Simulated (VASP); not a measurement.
# In3GaN4 (P4/mmm) in VASP: single point with PBEsol

Aim: the single point of In3GaN4 with PBEsol.

Everything below comes from runs of VASP 6.6.1. Logs are shortened: lines on timing, memory, paths and dates and some standing lists are left out, and cuts for length are marked.

## Step 1: The cell of the first run

Symmetry: P4/mmm, No. 123, tetragonal system. Conventional cell: a = 4.083 Å, b = 4.083 Å, c = 7.628 Å, α = 90.00°, β = 90.00°, γ = 90.00°. Within 3.3 Å of In (site symmetry 4/mmm) lie 8 N at 2.47 Å. In (site symmetry 4mm) has 1 In at 2.18 Å and 4 N at 2.44 Å within 2.9 Å. Ga (site symmetry 4/mmm) has 10 In at 3.09 to 3.81 Å and 8 N at 3.17 Å and 4 Ga at 4.08 Å within 4.1 Å. N (site symmetry 2mm) has 4 In at 2.44 to 2.47 Å and 5 N at 2.78 to 2.89 Å and 2 Ga at 3.17 Å within 3.2 Å.

## Step 2: Single point, PBEsol, collinear spin, ferromagnetic start

The input, INCAR:

```
ALGO = Normal
EDIFF = 1E-6
ENCUT = 600
GGA = PS
GGA_COMPAT = F
ISIF = 2
ISMEAR = 0
ISPIN = 2
LASPH = T
LCHARG = F
LORBIT = 11
LREAL = F
LWAVE = F
MAGMOM = 0 0 0 0 1 1 1 1
NBANDS = 50
NELM = 200
PREC = Accurate
SIGMA = 0.1
```

The input, KPOINTS:

```
k-points
0
Gamma
  4 4 4
```

The input, POSCAR:

```
In3GaN4
1.0
    4.0832959502      0.0000000000      0.0000000000
    0.0000000000      4.0832959502      0.0000000000
    0.0000000000      0.0000000000      7.6282325947
In Ga N
3 1 4
Direct
    0.0000000000      0.0000000000      0.5000000000
    0.5000000000      0.5000000000      0.1427000000
    0.5000000000      0.5000000000      0.8573000000
    0.0000000000      0.0000000000      0.0000000000
    0.0000000000      0.5000000000      0.3176000000
    0.5000000000      0.0000000000      0.3176000000
    0.0000000000      0.5000000000      0.6824000000
    0.5000000000      0.0000000000      0.6824000000
```

Potentials or basis: VASP PAW PBE potentials, release 64 (In_d, Ga_d, N).

Launch:

```sh
cat potpaw_PBE.64/In_d/POTCAR potpaw_PBE.64/Ga_d/POTCAR potpaw_PBE.64/N/POTCAR > POTCAR
mpirun -np 1 vasp_std > vasp.out
```

OUTCAR:

```text
EDIFF = 1E-6
   ENCUT = 600
   GGA = PS
   ISIF = 2
   ISMEAR = 0
   ISPIN = 2
   LASPH = T
   LORBIT = 11
   LREAL = F
   NELM = 200
   PREC = Accurate

 ion  position               nearest neighbor table
   1  0.000  0.000  0.500-   5 2.47   6 2.47   7 2.47   8 2.47   5 2.47   7 2.47   6 2.47   8 2.47
                             2 3.97   3 3.97   2 3.97   3 3.97   2 3.97   3 3.97   2 3.97   3 3.97
   2  0.500  0.500  0.143-   3 2.18   5 2.44   6 2.44   6 2.44   5 2.44   4 3.09   4 3.09   4 3.09
                             4 3.09   1 3.97   1 3.97   1 3.97   1 3.97
   3  0.500  0.500  0.857-   2 2.18   7 2.44   8 2.44   8 2.44   7 2.44   4 3.09   4 3.09   4 3.09
                             4 3.09   1 3.97   1 3.97   1 3.97   1 3.97
   4  0.000  0.000  0.000-   2 3.09   3 3.09   2 3.09   3 3.09   2 3.09   3 3.09   2 3.09   3 3.09

   5  0.000  0.500  0.318-   2 2.44   2 2.44   1 2.47   1 2.47
   6  0.500  0.000  0.318-   2 2.44   2 2.44   1 2.47   1 2.47
   7  0.000  0.500  0.682-   3 2.44   3 2.44   1 2.47   1 2.47
   8  0.500  0.000  0.682-   3 2.44   3 2.44   1 2.47   1 2.47

  LATTYP: Found a simple tetragonal cell.
 ALAT       =     4.0832959502
 C/A-ratio  =     1.8681556977

  Lattice vectors:

 A1 = (   4.0832959502,   0.0000000000,   0.0000000000)
 A2 = (   0.0000000000,   4.0832959502,   0.0000000000)
 A3 = (   0.0000000000,   0.0000000000,   7.6282325947)

Analysis of symmetry for initial positions (statically):
=====================================================================
 Subroutine PRICEL returns:
 Original cell was already a primitive cell.

 Routine SETGRP: Setting up the symmetry group for a
 simple tetragonal supercell.

 Subroutine GETGRP returns: Found 16 space group operations
 (whereof 16 operations were pure point group operations)
 out of a pool of 16 trial point group operations.

The static configuration has the point symmetry D_4h.

Analysis of symmetry for dynamics (positions and initial velocities):
=====================================================================
 Subroutine PRICEL returns:
 Original cell was already a primitive cell.

 Routine SETGRP: Setting up the symmetry group for a
 simple tetragonal supercell.

 Subroutine GETGRP returns: Found 16 space group operations
 (whereof 16 operations were pure point group operations)
 out of a pool of 16 trial point group operations.

The dynamic configuration has the point symmetry D_4h.

Analysis of structural, dynamic, and magnetic symmetry:
=====================================================================
 Subroutine PRICEL returns:
 Original cell was already a primitive cell.

 Routine SETGRP: Setting up the symmetry group for a
 simple tetragonal supercell.

 Subroutine GETGRP returns: Found 16 space group operations
 (whereof 16 operations were pure point group operations)
 out of a pool of 16 trial point group operations.

The overall configuration has the point symmetry D_4h.

 Subroutine INISYM returns: Found 16 space group operations
 (whereof 16 operations are pure point group operations),
 and found     1 'primitive' translations

----------------------------------------------------------------------------------------

                                     Primitive cell

  volume of cell :     127.1879

  direct lattice vectors                    reciprocal lattice vectors
     4.083295950  0.000000000  0.000000000     0.244900201  0.000000000  0.000000000
     0.000000000  4.083295950  0.000000000     0.000000000  0.244900201  0.000000000
     0.000000000  0.000000000  7.628232595     0.000000000  0.000000000  0.131091965

  length of vectors
     4.083295950  4.083295950  7.628232595     0.244900201  0.244900201  0.131091965

  position of ions in fractional coordinates (direct lattice)
     0.000000000  0.000000000  0.500000000
     0.500000000  0.500000000  0.142700000
     0.500000000  0.500000000  0.857300000
     0.000000000  0.000000000  0.000000000
     0.000000000  0.500000000  0.317600000
     0.500000000  0.000000000  0.317600000
     0.000000000  0.500000000  0.682400000
     0.500000000  0.000000000  0.682400000

  ion indices of the primitive-cell ions
   primitive index   ion index
                 1           1
                 2           2
                 3           3
                 4           4
                 5           5
                 6           6
                 7           7
                 8           8

----------------------------------------------------------------------------------------

 KPOINTS: k-points

Automatic generation of k-mesh.
 Grid dimensions read from file:
 generate k-points for:    4    4    4

 Generating k-lattice:

  Cartesian coordinates                     Fractional coordinates (reciprocal lattice)
     0.061225050  0.000000000  0.000000000     0.250000000  0.000000000  0.000000000
     0.000000000  0.061225050  0.000000000     0.000000000  0.250000000  0.000000000
     0.000000000  0.000000000  0.032772991     0.000000000  0.000000000  0.250000000

  Length of vectors
     0.061225050  0.061225050  0.032772991

  Shift w.r.t. Gamma in fractional coordinates (k-lattice)
     0.000000000  0.000000000  0.000000000

 Subroutine IBZKPT returns following result:
 ===========================================

 Found     18 irreducible k-points:

 Following reciprocal coordinates:
            Coordinates               Weight
  0.000000  0.000000  0.000000      1.000000
  0.250000  0.000000  0.000000      4.000000
  0.500000  0.000000  0.000000      2.000000
  0.250000  0.250000  0.000000      4.000000
  0.500000  0.250000  0.000000      4.000000
  0.500000  0.500000  0.000000      1.000000
[... 10 lines left out ...]
  0.500000  0.250000  0.500000      4.000000
  0.500000  0.500000  0.500000      1.000000
   k-points           NKPTS =     18   k-points in BZ     NKDIM =     18   number of bands    NBANDS=     50
   number of dos      NEDOS =    301   number of ions     NIONS =      8
   total plane-waves  NPLWV =  82944
   dimension x,y,z NGX =    36 NGY =   36 NGZ =   64
   dimension x,y,z NGXF=    72 NGYF=   72 NGZF=  128
   ions per type =               3   1   4
   NGX,Y,Z   is equivalent  to a cutoff of  14.66, 14.66, 13.95 a.u.
   NGXF,Y,Z  is equivalent  to a cutoff of  29.31, 29.31, 27.90 a.u.
 SYSTEM =  unknown system
   PREC   = accura    normal or accurate (medium, high low for compatibility)
   ISTART =      0    job   : 0-new  1-cont  2-samecut
   ICHARG =      2    charge: 1-file 2-atom 10-const
   ISPIN  =      2    spin polarized calculation?
   LNONCOLLINEAR =      F non collinear calculations
   LSORBIT =      F    spin-orbit coupling
   LASPH  =      T    aspherical Exc in radial PAW
   ENCUT  =  600.0 eV  44.10 Ry    6.64 a.u.   8.16  8.16 15.24*2*pi/ulx,y,z
   NELM   =    200;   NELMIN=  2; NELMDL= -5     # of ELM steps
   EDIFF  = 0.1E-05   stopping-criterion for ELM
   LREAL  =      F    real-space projection
   EDIFFG = 0.1E-04   stopping-criterion for IOM
   NSW    =      0    number of steps for IOM
   IBRION =     -1    ionic relax: 0-MD 1-quasi-New 2-CG
   NFREE  =      0    steps in history (QN), initial steepest desc. (CG)
   ISIF   =      2    stress and relaxation
   ISYM   =      2    0-nonsym 1-usesym 2-fastsym
   POTIM  = 0.5000    time-step for ionic-motion
   TEBEG  =    0.0;   TEEND  =   0.0 temperature during run
   PSTRESS=    0.0 pullay stress
   NELECT =      72.0000    total number of electrons
   NUPDOWN=      -1.0000    fix difference up-down
   EMIN   =  10.00;   EMAX   =-10.00  energy-range for DOS
   EFERMI =   0.00;   METHOD = LEGACY
   ISMEAR =     0;   SIGMA  =   0.10  broadening in eV -4-tet -1-fermi 0-gaus
   EFERMI_NEDOS =   21; number of points for ismear=-14 and -15
   IALGO  =     38    algorithm
   IMIX   =      4    mixing-type and parameters
     AMIX     =   0.40;   BMIX     =  1.00
     AMIX_MAG =   1.60;   BMIX_MAG =  1.00
  volume/ion in A,a.u.               =      15.90       107.29
  Fermi-wavevector in a.u.,A,eV,Ry     =   1.354265  2.559191 24.953558  1.834035
  Thomas-Fermi vector in A             =   2.481451
   LORBIT       =     11    0 simple, 1 ext, 2 COOP (PROOUT), +10 PAW based schemes
   GGA     = PS    functional components
   LHFCALC =     F    Hartree Fock is set to
   AEXX    =    0.0000 exact exchange contribution
   IVDW    =     0    specifies the selected vdW correction
   LEPSILON=     F    determine dielectric tensor
   LRPA    =     F    only Hartree local field effects (RPA)
 spin polarized calculation
 Gauss-broadening in eV      SIGMA  =   0.10
  energy-cutoff  :      600.00
  volume of cell :      127.19
 maximum number of plane-waves:      4275
 NGX is ok and might be reduce to    36
   NGX = 17   NGY = 17   NGZ = 31

 number of electron      72.0000014 magnetization       2.8438195

 Free energy of the ion-electron system (eV)
  ---------------------------------------------------
  ext. energy  EPLUGINS =         0.00000000
  ---------------------------------------------------
  free energy    TOTEN  =       -34.86940481 eV

  energy without entropy =      -34.84264396  energy(sigma->0) =      -34.85602438

 E-fermi :   5.4356     XC(G=0): -10.9082

 val. band max:        5.4317859681   @ k =   0.0000   0.0000   0.2500
 cond. band min:       5.4627600731   @ k =   0.0000   0.0000   0.0000
 fundamental gap:      0.0309741050
 Fermi energy:         5.4356375418

 spin component 1

 k-point     1 :       0.0000    0.0000    0.0000
  band No.  band energies     occupation
      1     -10.5594      1.00000
      2      -9.6928      1.00000
      3      -9.6928      1.00000
      4      -9.4177      1.00000
      5      -9.3693      1.00000
      6      -9.2362      1.00000
[... 40 lines left out ...]
     47      13.5310      0.00000
     48      13.5310      0.00000
[... 865 lines left out ...]
     47      14.3073      0.00000
     48      15.3077      0.00000
 Fermi energy:         5.4356375418

 spin component 2

 k-point     1 :       0.0000    0.0000    0.0000
  band No.  band energies     occupation
      1     -10.5621      1.00000
      2      -9.6931      1.00000
      3      -9.6931      1.00000
      4      -9.3740      1.00000
      5      -9.3691      1.00000
      6      -9.2333      1.00000
[... 40 lines left out ...]
     47      13.6781      0.00000
     48      13.6781      0.00000
[... 865 lines left out ...]
     47      14.6996      0.00000
     48      15.6906      0.00000
 [bands above 48 left out]

------------------------ aborting loop because EDIFF is reached ----------------------------------------

  FORCE on cell =-STRESS in cart. coord.  units (eV):
  Direction    XX          YY          ZZ          XY          YZ          ZX
  --------------------------------------------------------------------------------------
  -------------------------------------------------------------------------------------
  Total       -9.7963890     -9.7963890      8.5383044      0.0000000      0.0000000      0.0000000
  in kB     -123.4044900   -123.4044900    107.5564778      0.0000000      0.0000000      0.0000000
  external PRESSURE =     -46.4175007 kB  Pullay stress =       0.0000000 kB

 VOLUME and BASIS-vectors are now :
 -----------------------------------------------------------------------------
  energy-cutoff  :      600.00
  volume of cell :      127.19
      direct lattice vectors                 reciprocal lattice vectors
     4.083295950  0.000000000  0.000000000     0.244900201  0.000000000  0.000000000
     0.000000000  4.083295950  0.000000000     0.000000000  0.244900201  0.000000000
     0.000000000  0.000000000  7.628232595     0.000000000  0.000000000  0.131091965

 POSITION                                       TOTAL-FORCE (eV/Angst)
 -----------------------------------------------------------------------------------
      0.00000      0.00000      3.81412         0.000000     -0.000000      0.000000
      2.04165      2.04165      1.08855         0.000000     -0.000000     12.396764
      2.04165      2.04165      6.53968         0.000000     -0.000000    -12.396764
      0.00000      0.00000      0.00000         0.000000     -0.000000      0.000000
      0.00000      2.04165      2.42273        -0.000000      0.000000     -0.800714
      2.04165      0.00000      2.42273        -0.000000      0.000000     -0.800714
      0.00000      2.04165      5.20551         0.000000     -0.000000      0.800714
      2.04165      0.00000      5.20551         0.000000      0.000000      0.800714
 -----------------------------------------------------------------------------------
    total drift:                                0.000000      0.000000      0.000000

  FREE ENERGIE OF THE ION-ELECTRON SYSTEM (eV)
  ---------------------------------------------------
  free  energy   TOTEN  =       -34.8694048081 eV

  energy  without entropy=      -34.8426439588  energy(sigma->0) =      -34.85602438

 total charge

# of ion       s       p       d       tot
------------------------------------------
    1        0.670   0.527   9.941  11.138
    2        0.877   0.806   9.936  11.618
    3        0.877   0.806   9.936  11.618
    4        1.174   0.333   9.947  11.454
    5        1.318   2.087   0.000   3.405
    6        1.318   2.087   0.000   3.405
    7        1.318   2.087   0.000   3.405
    8        1.318   2.087   0.000   3.405
--------------------------------------------------
tot          8.868  10.820  39.758  59.446

 magnetization (x)

# of ion       s       p       d       tot
------------------------------------------
    1       -0.042  -0.015   0.027  -0.030
    2       -0.016  -0.021   0.012  -0.025
    3       -0.016  -0.021   0.012  -0.025
    4        0.019  -0.034  -0.001  -0.016
    5        0.014   0.534   0.000   0.548
    6        0.014   0.534   0.000   0.548
    7        0.014   0.534   0.000   0.548
    8        0.014   0.534   0.000   0.548
--------------------------------------------------
tot          0.001   2.045   0.051   2.097
```

Run time: 11 min. Hardware: 1 thread of Intel Xeon 8259CL, shared host; peak memory 0.47 GiB.

What came out:

```yaml
Free_energy: -34.8694 eV
Pressure: -4.6 GPa
Largest_force: 12.397 eV/Å
Net_moment: 2.84 μB per cell
Site_moments: In -0.03; Ga -0.02; N +0.55 μB
Valence_electrons_inside_the_program's_atomic_spheres: In 11.14, 11.62; Ga 11.45; N 3.40
```

Forces on the atoms (eV/Å):
```
In    0.000   0.000   0.000
In    0.000   0.000  12.397
In    0.000   0.000 -12.397
Ga    0.000   0.000   0.000
N     0.000   0.000  -0.801
N     0.000   0.000  -0.801
N     0.000   0.000   0.801
N     0.000   0.000   0.801
```

Caveat: the k points lie up to 0.38 Å⁻¹ apart; the PAW data sets were made with another functional, which shifts forces and pressure a little; spin-orbit coupling is left out, which moves the levels of the heavy elements.
